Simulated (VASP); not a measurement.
Wanted: the native input for a VASP 6.6.1 run.

| Quantity | Value |
| --- | --- |
| Task | relaxation of cell and atoms |
| Functional | PBEsol |
| Potentials or basis | VASP PAW PBE potentials, release 64 (Ir) |
| Cutoff | 500 eV |
| k mesh | 17 × 17 × 9 |
| Occupations | fermi-dirac, width 0.05 eV |
| Spin | no spin polarisation |
| Target pressure | 72 GPa |
| Dipole correction | no |
| Further INCAR settings | ALGO = Normal; EDIFF = 1e-07; IBRION = 2; EDIFFG = -0.005; NSW = 60; ISIF = 3 |

The structure of Ir lies in POSCAR:

```
Ir
1.0
    2.5974707901      0.0000000000      0.0000000000
   -1.2987353950      2.2494756898      0.0000000000
    0.0000000000      0.0000000000      4.2079026800
Ir
2
Direct
    0.3333333333      0.6666666667      0.2500000000
    0.6666666667      0.3333333333      0.7500000000
```

This isn't the form of Ir at room conditions, which is fcc.

One way to write it, as run:

INCAR

```
PREC = Accurate ; ENCUT = 500
EDIFF = 1E-7 ; ISMEAR = -1
SIGMA = 0.05 ; LREAL = F
LASPH = T ; NELM = 120
ALGO = Normal ; ISIF = 3
LWAVE = F ; LCHARG = F
GGA = PS ; IBRION = 2
NSW = 60 ; EDIFFG = -0.005
PSTRESS = 720.0 ; GGA_COMPAT = F
NELMIN = 4
```

KPOINTS

```
Automatic mesh
0
Gamma
  17 17 9
```

Potentials or basis: VASP PAW PBE potentials, release 64 (Ir).

The run is started by

```console
$ cat potpaw_PBE.64/Ir/POTCAR > POTCAR
$ mpirun -np 1 vasp_std > vasp.out
```

It gave:

```
Relaxed volume                                             : 12.38 Å³/atom
Relaxed cell                                               : a = 2.601 Å, b = 2.601 Å, c = 4.225 Å, α = 90.00°, β = 90.00°, γ = 120.00°
Space group after relaxing (to 0.1 Å)                      : P6_3/mmc (No. 194)
Energy change on relaxing (the run minimises the enthalpy) : -41.1 meV/atom
Ionic steps                                                : 6
Pressure after relaxing                                    : 72.0 GPa
Band gap on the k mesh                                     : zero (bands 9 and 10 overlap by 4.11 eV)
```

Caveat: the cell is relaxed towards a set pressure, so the run minimises the enthalpy, not the energy; the PAW data sets were made with another functional, which shifts forces and pressure a little; spin-orbit coupling is left out, which moves the levels of the heavy elements.

Wall time 3 min on 1 thread of Intel Xeon 8481C, on a shared host, peak memory 0.18 GiB.
